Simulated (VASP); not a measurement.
# Sr2CuSeO2 (P4/mmm) in VASP: further runs

Runs on Sr2CuSeO2. Level: LDA. Tasks: single point.

All numbers are computed with VASP 6.6.1; they aren't measurements. Logs are shortened: lines on timing, memory, paths and dates and some standing lists are left out, and cuts for length are marked.

### 1 The cell of the first run

The structure is tetragonal, space group P4/mmm (No. 123). Conventional cell: a = 3.951 Å, b = 3.951 Å, c = 6.987 Å, α = 90.00°, β = 90.00°, γ = 90.00°. Within 3.4 Å of Sr (site symmetry 4mm) lie 4 O at 2.60 Å and 4 Cu at 3.27 Å and 4 Se at 3.32 Å and 1 Sr at 3.39 Å. Within 2.6 Å of Cu (site symmetry 4/mmm) lie 4 O at 1.98 Å. Se (site symmetry 4/mmm) has 8 Sr at 3.32 Å and 2 Cu at 3.49 Å and 4 Se at 3.95 Å and 8 O at 4.01 Å within 4.4 Å. O (site symmetry mmm) has 2 Cu at 1.98 Å and 4 Sr at 2.60 Å and 4 O at 2.79 Å within 2.8 Å.

### 2 Single point, LDA

Input file INCAR:

```
PREC = Accurate
ENCUT = 600
EDIFF = 1E-6
ISMEAR = 1
SIGMA = 0.15
LREAL = F
LASPH = T
NELM = 120
ALGO = Normal
ISIF = 2
LWAVE = F
LCHARG = T
LELF = T
LVHAR = T
NBANDS = 34
GGA_COMPAT = F
```

Input file KPOINTS:

```
regular mesh
0
Gamma
  2 2 1
```

Input file POSCAR:

```
Sr2CuSeO2
1.0
    3.9513880000      0.0000000000      0.0000000000
    0.0000000000      3.9513880000      0.0000000000
    0.0000000000      0.0000000000      6.9866850000
Sr Cu Se O
2 1 1 2
Direct
    0.0000000000      0.0000000000      0.2425250000
    0.0000000000      0.0000000000      0.7574750000
    0.5000000000      0.5000000000      0.0000000000
    0.5000000000      0.5000000000      0.5000000000
    0.0000000000      0.5000000000      0.0000000000
    0.5000000000      0.0000000000      0.0000000000
```

Potentials or basis: VASP PAW LDA potentials, release 64 (Sr_sv, Cu, Se, O).

Command:

```sh
> cat potpaw_LDA.64/Sr_sv/POTCAR potpaw_LDA.64/Cu/POTCAR potpaw_LDA.64/Se/POTCAR potpaw_LDA.64/O/POTCAR > POTCAR
> mpirun -np 1 vasp_std > vasp.out
```

OUTCAR:

```text
PREC = Accurate
   ENCUT = 600
   EDIFF = 1E-6
   ISMEAR = 1
   LREAL = F
   LASPH = T
   NELM = 120
   ISIF = 2

 ion  position               nearest neighbor table
   1  0.000  0.000  0.243-   5 2.60   6 2.60   5 2.60   6 2.60   3 3.27   3 3.27   3 3.27   3 3.27
                             4 3.32   4 3.32   4 3.32   4 3.32   2 3.39   2 3.60
   2  0.000  0.000  0.757-   5 2.60   6 2.60   5 2.60   6 2.60   3 3.27   3 3.27   3 3.27   3 3.27
                             4 3.32   4 3.32   4 3.32   4 3.32   1 3.39   1 3.60
   3  0.500  0.500  0.000-   5 1.98   6 1.98   6 1.98   5 1.98   1 3.27   2 3.27   1 3.27   1 3.27
                             2 3.27   2 3.27   1 3.27   2 3.27
   4  0.500  0.500  0.500-   1 3.32   2 3.32   1 3.32   2 3.32   1 3.32   2 3.32   1 3.32   2 3.32

   5  0.000  0.500  0.000-   3 1.98   3 1.98   1 2.60   1 2.60   2 2.60   2 2.60
   6  0.500  0.000  0.000-   3 1.98   3 1.98   1 2.60   2 2.60   1 2.60   2 2.60

  LATTYP: Found a simple tetragonal cell.
 ALAT       =     3.9513880000
 C/A-ratio  =     1.7681596948

  Lattice vectors:

 A1 = (   3.9513880000,   0.0000000000,   0.0000000000)
 A2 = (   0.0000000000,   3.9513880000,   0.0000000000)
 A3 = (   0.0000000000,   0.0000000000,   6.9866850000)

Analysis of symmetry for initial positions (statically):
=====================================================================
 Subroutine PRICEL returns:
 Original cell was already a primitive cell.

 Routine SETGRP: Setting up the symmetry group for a
 simple tetragonal supercell.

 Subroutine GETGRP returns: Found 16 space group operations
 (whereof 16 operations were pure point group operations)
 out of a pool of 16 trial point group operations.

The static configuration has the point symmetry D_4h.

Analysis of symmetry for dynamics (positions and initial velocities):
=====================================================================
 Subroutine PRICEL returns:
 Original cell was already a primitive cell.

 Routine SETGRP: Setting up the symmetry group for a
 simple tetragonal supercell.

 Subroutine GETGRP returns: Found 16 space group operations
 (whereof 16 operations were pure point group operations)
 out of a pool of 16 trial point group operations.

The dynamic configuration has the point symmetry D_4h.

 Subroutine INISYM returns: Found 16 space group operations
 (whereof 16 operations are pure point group operations),
 and found     1 'primitive' translations

----------------------------------------------------------------------------------------

                                     Primitive cell

  volume of cell :     109.0864

  direct lattice vectors                    reciprocal lattice vectors
     3.951388000  0.000000000  0.000000000     0.253075628  0.000000000  0.000000000
     0.000000000  3.951388000  0.000000000     0.000000000  0.253075628  0.000000000
     0.000000000  0.000000000  6.986685000     0.000000000  0.000000000  0.143129395

  length of vectors
     3.951388000  3.951388000  6.986685000     0.253075628  0.253075628  0.143129395

  position of ions in fractional coordinates (direct lattice)
     0.000000000  0.000000000  0.242525000
     0.000000000  0.000000000  0.757475000
     0.500000000  0.500000000  0.000000000
     0.500000000  0.500000000  0.500000000
     0.000000000  0.500000000  0.000000000
     0.500000000  0.000000000  0.000000000

  ion indices of the primitive-cell ions
   primitive index   ion index
                 1           1
                 2           2
                 3           3
                 4           4
                 5           5
                 6           6

----------------------------------------------------------------------------------------

 KPOINTS: regular mesh

Automatic generation of k-mesh.
 Grid dimensions read from file:
 generate k-points for:    2    2    1

 Generating k-lattice:

  Cartesian coordinates                     Fractional coordinates (reciprocal lattice)
     0.126537814  0.000000000  0.000000000     0.500000000  0.000000000  0.000000000
     0.000000000  0.126537814  0.000000000     0.000000000  0.500000000  0.000000000
     0.000000000  0.000000000  0.143129395     0.000000000  0.000000000  1.000000000

  Length of vectors
     0.126537814  0.126537814  0.143129395

  Shift w.r.t. Gamma in fractional coordinates (k-lattice)
     0.000000000  0.000000000  0.000000000

 Subroutine IBZKPT returns following result:
 ===========================================

 Found      3 irreducible k-points:

 Following reciprocal coordinates:
            Coordinates               Weight
  0.000000  0.000000  0.000000      1.000000
  0.500000  0.000000  0.000000      2.000000
  0.500000  0.500000  0.000000      1.000000
   k-points           NKPTS =      3   k-points in BZ     NKDIM =      3   number of bands    NBANDS=     34
   number of dos      NEDOS =    301   number of ions     NIONS =      6
   total plane-waves  NPLWV =  57344
   dimension x,y,z NGX =    32 NGY =   32 NGZ =   56
   dimension x,y,z NGXF=    64 NGYF=   64 NGZF=  112
   ions per type =               2   1   1   2
   NGX,Y,Z   is equivalent  to a cutoff of  13.46, 13.46, 13.33 a.u.
   NGXF,Y,Z  is equivalent  to a cutoff of  26.93, 26.93, 26.65 a.u.
 SYSTEM =  unknown system
   PREC   = accura    normal or accurate (medium, high low for compatibility)
   ISTART =      0    job   : 0-new  1-cont  2-samecut
   ICHARG =      2    charge: 1-file 2-atom 10-const
   ISPIN  =      1    spin polarized calculation?
   LNONCOLLINEAR =      F non collinear calculations
   LSORBIT =      F    spin-orbit coupling
   LASPH  =      T    aspherical Exc in radial PAW
   ENCUT  =  600.0 eV  44.10 Ry    6.64 a.u.   7.89  7.89 13.95*2*pi/ulx,y,z
   NELM   =    120;   NELMIN=  2; NELMDL= -5     # of ELM steps
   EDIFF  = 0.1E-05   stopping-criterion for ELM
   LREAL  =      F    real-space projection
   EDIFFG = 0.1E-04   stopping-criterion for IOM
   NSW    =      0    number of steps for IOM
   IBRION =     -1    ionic relax: 0-MD 1-quasi-New 2-CG
   NFREE  =      0    steps in history (QN), initial steepest desc. (CG)
   ISIF   =      2    stress and relaxation
   ISYM   =      2    0-nonsym 1-usesym 2-fastsym
   POTIM  = 0.5000    time-step for ionic-motion
   TEBEG  =    0.0;   TEEND  =   0.0 temperature during run
   PSTRESS=    0.0 pullay stress
   NELECT =      49.0000    total number of electrons
   NUPDOWN=      -1.0000    fix difference up-down
   EMIN   =  10.00;   EMAX   =-10.00  energy-range for DOS
   EFERMI =   0.00;   METHOD = LEGACY
   ISMEAR =     1;   SIGMA  =   0.15  broadening in eV -4-tet -1-fermi 0-gaus
   EFERMI_NEDOS =   21; number of points for ismear=-14 and -15
   IALGO  =     38    algorithm
   IMIX   =      4    mixing-type and parameters
     AMIX     =   0.40;   BMIX     =  1.00
     AMIX_MAG =   1.60;   BMIX_MAG =  1.00
  volume/ion in A,a.u.               =      18.18       122.69
  Fermi-wavevector in a.u.,A,eV,Ry     =   1.253767  2.369275 21.387414  1.571931
  Thomas-Fermi vector in A             =   2.387604
   LORBIT       =      0    0 simple, 1 ext, 2 COOP (PROOUT), +10 PAW based schemes
   GGA     = CA    functional components
   LHFCALC =     F    Hartree Fock is set to
   AEXX    =    0.0000 exact exchange contribution
   IVDW    =     0    specifies the selected vdW correction
   LEPSILON=     F    determine dielectric tensor
   LRPA    =     F    only Hartree local field effects (RPA)
 non-spin polarized calculation
 Methfessel and Paxton  Order N= 1 SIGMA  =   0.15
  energy-cutoff  :      600.00
  volume of cell :      109.09
 maximum number of plane-waves:      3635
 NGX is ok and might be reduce to    32

 number of electron      49.0000007 magnetization

 Free energy of the ion-electron system (eV)
  ---------------------------------------------------
  ext. energy  EPLUGINS =         0.00000000
  ---------------------------------------------------
  free energy    TOTEN  =       -35.36897929 eV

  energy without entropy =      -35.34917624  energy(sigma->0) =      -35.36237827

 E-fermi :   2.6123     XC(G=0): -10.4420

 val. band max:        2.5777859221   @ k =   0.5000   0.0000   0.0000
 cond. band min:       4.8733510841   @ k =   0.0000   0.0000   0.0000
 fundamental gap:      2.2955651620
 Fermi energy:         2.6123345133

 k-point     1 :       0.0000    0.0000    0.0000
  band No.  band energies     occupation
      1     -30.7703      2.00000
      2     -30.6967      2.00000
      3     -15.0761      2.00000
      4     -13.2350      2.00000
      5     -12.8480      2.00000
      6     -12.8480      2.00000
[... 26 lines left out ...]
     33      10.1919      0.00000
     34      10.2994      0.00000

 k-point     2 :       0.5000    0.0000    0.0000
  band No.  band energies     occupation
      1     -30.7510      2.00000
      2     -30.6811      2.00000
      3     -14.5545      2.00000
      4     -14.3542      2.00000
      5     -13.0179      2.00000
      6     -12.8140      2.00000
[... 26 lines left out ...]
     33       9.7256      0.00000
     34       9.8904      0.00000

 k-point     3 :       0.5000    0.5000    0.0000
  band No.  band energies     occupation
      1     -30.7327      2.00000
      2     -30.6659      2.00000
      3     -14.3626      2.00000
      4     -14.3626      2.00000
      5     -13.3526      2.00000
      6     -12.9759      2.00000
[... 26 lines left out ...]
     33      10.6724      0.00000
     34      11.4179      0.00000

------------------------ aborting loop because EDIFF is reached ----------------------------------------

  FORCE on cell =-STRESS in cart. coord.  units (eV):
  Direction    XX          YY          ZZ          XY          YZ          ZX
  --------------------------------------------------------------------------------------
  -------------------------------------------------------------------------------------
  Total       -4.5915970     -4.5915970     -5.8436094      0.0000000      0.0000000      0.0000000
  in kB      -67.4378677    -67.4378677    -85.8264686      0.0000000      0.0000000      0.0000000
  external PRESSURE =     -73.5674013 kB  Pullay stress =       0.0000000 kB

 VOLUME and BASIS-vectors are now :
 -----------------------------------------------------------------------------
  energy-cutoff  :      600.00
  volume of cell :      109.09
      direct lattice vectors                 reciprocal lattice vectors
     3.951388000  0.000000000  0.000000000     0.253075628  0.000000000  0.000000000
     0.000000000  3.951388000  0.000000000     0.000000000  0.253075628  0.000000000
     0.000000000  0.000000000  6.986685000     0.000000000  0.000000000  0.143129395

 POSITION                                       TOTAL-FORCE (eV/Angst)
 -----------------------------------------------------------------------------------
      0.00000      0.00000      1.69445         0.000000      0.000000     -0.911316
      0.00000      0.00000      5.29224         0.000000      0.000000      0.911316
      1.97569      1.97569      0.00000        -0.000000      0.000000     -0.000000
      1.97569      1.97569      3.49334        -0.000000      0.000000     -0.000000
      0.00000      1.97569      0.00000        -0.000000      0.000000     -0.000000
      1.97569      0.00000      0.00000        -0.000000      0.000000     -0.000000
 -----------------------------------------------------------------------------------
    total drift:                                0.000000     -0.000000     -0.000000

  FREE ENERGIE OF THE ION-ELECTRON SYSTEM (eV)
  ---------------------------------------------------
  free  energy   TOTEN  =       -35.3689792905 eV

  energy  without entropy=      -35.3491762356  energy(sigma->0) =      -35.36237827
```

Wall time 70 s (1 thread of Intel Xeon 8481C, shared host); peak memory 0.2 GiB.

What came out:

- Free energy: -35.3690 eV
- Pressure: -7.4 GPa
- Largest force: 0.911 eV/Å
- Band gap on the k mesh: zero (an odd number of electrons rules out a gap without spin polarisation)

Forces in eV/Å, atoms in the order of the input:
```
Sr   0.000  0.000 -0.911
Sr   0.000  0.000  0.911
Cu   0.000  0.000  0.000
Se   0.000  0.000  0.000
O    0.000  0.000  0.000
O    0.000  0.000  0.000
```

Stress tensor (GPa, compression positive):
```
-6.74  0.00  0.00
 0.00 -6.74  0.00
 0.00  0.00 -8.58
```

Caveat: the k points lie up to 0.90 Å⁻¹ apart, too coarse for converged energies and pressures of a metal; an odd number of electrons without spin polarisation forces a metal; a magnetic or distorted state may lie lower; semilocal functionals often make such compounds metallic where correlation or magnetic order opens a gap, which also shifts bond lengths.

### 3 Single point, LDA

Input file INCAR:

```
SYSTEM = Sr2CuSeO2
ALGO = Normal
EDIFF = 1E-6
ENCUT = 600
GGA = CA
GGA_COMPAT = .FALSE.
ISIF = 2
ISMEAR = 1
LASPH = .TRUE.
LCHARG = .FALSE.
LREAL = .FALSE.
LWAVE = .FALSE.
NBANDS = 34
NELM = 120
PREC = Accurate
SIGMA = 0.15
```

Input file KPOINTS:

```
k-points
0
G
  7 7 4
  0 0 0
```

POSCAR is that of step 2.

Potentials or basis: VASP PAW LDA potentials, release 64 (Sr_sv, Cu, Se, O).

Command:

```sh
> cat potpaw_LDA.64/Sr_sv/POTCAR potpaw_LDA.64/Cu/POTCAR potpaw_LDA.64/Se/POTCAR potpaw_LDA.64/O/POTCAR > POTCAR
> mpirun -np 1 vasp_std > vasp.out
```

It took 2.2 min on 1 thread of Intel Xeon 8481C, shared host; peak memory 0.29 GiB.

Results (log left out):

| Quantity | Value |
| --- | --- |
| Free energy | -35.5610 eV |
| Pressure | -6.7 GPa |
| Largest force | 0.513 eV/Å |
| Band gap on the k mesh | zero (an odd number of electrons rules out a gap without spin polarisation) |

Forces on the atoms (eV/Å):
```
Sr   0.000  0.000 -0.513
Sr   0.000  0.000  0.513
Cu   0.000  0.000  0.000
Se   0.000  0.000  0.000
O    0.000  0.000  0.000
O    0.000  0.000  0.000
```

Stress tensor (GPa, compression positive):
```
-7.48  0.00  0.00
 0.00 -7.48  0.00
 0.00  0.00 -5.19
```

Levels at points of the mesh, in eV from the Fermi level:
| k point | band 22 | band 23 | band 24 | band 25 | band 26 | band 27 | band 28 | band 29 |
| --- | --- | --- | --- | --- | --- | --- | --- | --- |
| (0.00, 0.00, 0.00) | -1.63 | -0.92 | -0.10 | -0.10 | 1.90 | 2.99 | 3.31 | 5.83 |
| (0.00, 0.00, 0.50) | -1.57 | -1.24 | -0.20 | -0.20 | 3.60 | 4.01 | 4.19 | 4.28 |

Caveat: the cell stands under tension; an odd number of electrons without spin polarisation forces a metal; a magnetic or distorted state may lie lower; semilocal functionals often make such compounds metallic where correlation or magnetic order opens a gap, which also shifts bond lengths. With open d or f shells a metallic result of LDA can be an artefact of self-interaction; +U or a hybrid may open a gap.

### 4 Single point, LDA

Input file INCAR:

```
PREC = Accurate
ENCUT = 600
EDIFF = 1E-6
ISMEAR = 1
SIGMA = 0.15
LREAL = F
LASPH = T
NELM = 120
ALGO = Normal
ISIF = 2
LWAVE = F
LCHARG = T
GGA = CA
LELF = T
LVHAR = T
NBANDS = 34
GGA_COMPAT = F
```

Input file KPOINTS:

```
regular mesh
0
Gamma
  4 4 2
```

POSCAR is that of step 3.

Command:

```sh
> cat potpaw_LDA.64/Sr_sv/POTCAR potpaw_LDA.64/Cu/POTCAR potpaw_LDA.64/Se/POTCAR potpaw_LDA.64/O/POTCAR > POTCAR
> mpirun -np 1 vasp_std > vasp.out
```

Run time: 59 s. Hardware: 1 thread of Intel Xeon (Emerald Rapids), shared host; peak memory 0.23 GiB.

The run converged. Its results:

```
Free energy            : -35.5692 eV
Pressure               : -6.7 GPa
Largest force          : 0.307 eV/Å
Band gap on the k mesh : zero (an odd number of electrons rules out a gap without spin polarisation)
```

Forces on the atoms (eV/Å):
```
Sr   0.000  0.000 -0.307
Sr   0.000  0.000  0.307
Cu   0.000  0.000  0.000
Se   0.000  0.000  0.000
O    0.000  0.000  0.000
O    0.000  0.000  0.000
```

Stress tensor (GPa, compression positive):
```
-7.67  0.00  0.00
 0.00 -7.67  0.00
 0.00  0.00 -4.84
```

Levels at points of the mesh, in eV from the Fermi level:
| k point | band 20 | band 21 | band 22 | band 23 | band 24 | band 25 | band 26 | band 27 | band 28 | band 29 |
| --- | --- | --- | --- | --- | --- | --- | --- | --- | --- | --- |
| (0.00, 0.00, 0.00) | -2.17 | -1.93 | -1.93 | -1.05 | -0.15 | -0.15 | 1.70 | 2.86 | 3.19 | 5.66 |
| (0.50, 0.00, 0.00) | -2.23 | -1.25 | -1.20 | -1.17 | -0.98 | -0.09 | 3.65 | 4.41 | 4.45 | 5.25 |
| (0.50, 0.50, 0.00) | -1.77 | -1.32 | -1.21 | -1.04 | -1.04 | 1.62 | 3.45 | 4.76 | 4.85 | 5.69 |
| (0.00, 0.00, 0.50) | -2.17 | -1.87 | -1.87 | -1.42 | -0.24 | -0.24 | 3.48 | 3.82 | 4.07 | 4.13 |
| (0.50, 0.00, 0.50) | -2.31 | -1.38 | -1.24 | -1.06 | -0.35 | -0.10 | 3.09 | 4.57 | 4.92 | 4.95 |
| (0.50, 0.50, 0.50) | -1.25 | -1.21 | -1.02 | -1.02 | -0.53 | 1.62 | 2.28 | 3.56 | 5.36 | 5.36 |

Caveat: the k points lie up to 0.45 Å⁻¹ apart, too coarse for converged energies and pressures of a metal; an odd number of electrons without spin polarisation forces a metal; a magnetic or distorted state may lie lower; semilocal functionals often make such compounds metallic where correlation or magnetic order opens a gap, which also shifts bond lengths. With open d or f shells a metallic result of LDA can be an artefact of self-interaction; +U or a hybrid may open a gap.

### 5 Summary

| k mesh | gap on the mesh (eV) | pressure (GPa) | largest force (eV/Å) |
| --- | --- | --- | --- |
| 2 × 2 × 1 | none | -7.4 | 0.91 |
| 7 × 7 × 4 | none | -6.7 | 0.51 |
| 4 × 4 × 2 | none | -6.7 | 0.31 |

Alike in all rows: task single point; level LDA; potentials or basis VASP PAW LDA potentials, release 64 (Sr_sv, Cu, Se, O); no spin polarisation; cell as given; cutoff (eV) 600; smearing methfessel-paxton 0.15 eV.

Caveats: some runs use coarse meshes; an odd number of electrons without spin polarisation forces a metal; a magnetic or distorted state may lie lower; semilocal functionals often make such compounds metallic where correlation or magnetic order opens a gap, which also shifts bond lengths; the cell stands under tension (at least some runs).

Total energies depend on the potentials used, so only differences within one code and one set of settings carry meaning.

The gap in the log of VASP goes by the Fermi energy; the results here count the filled bands.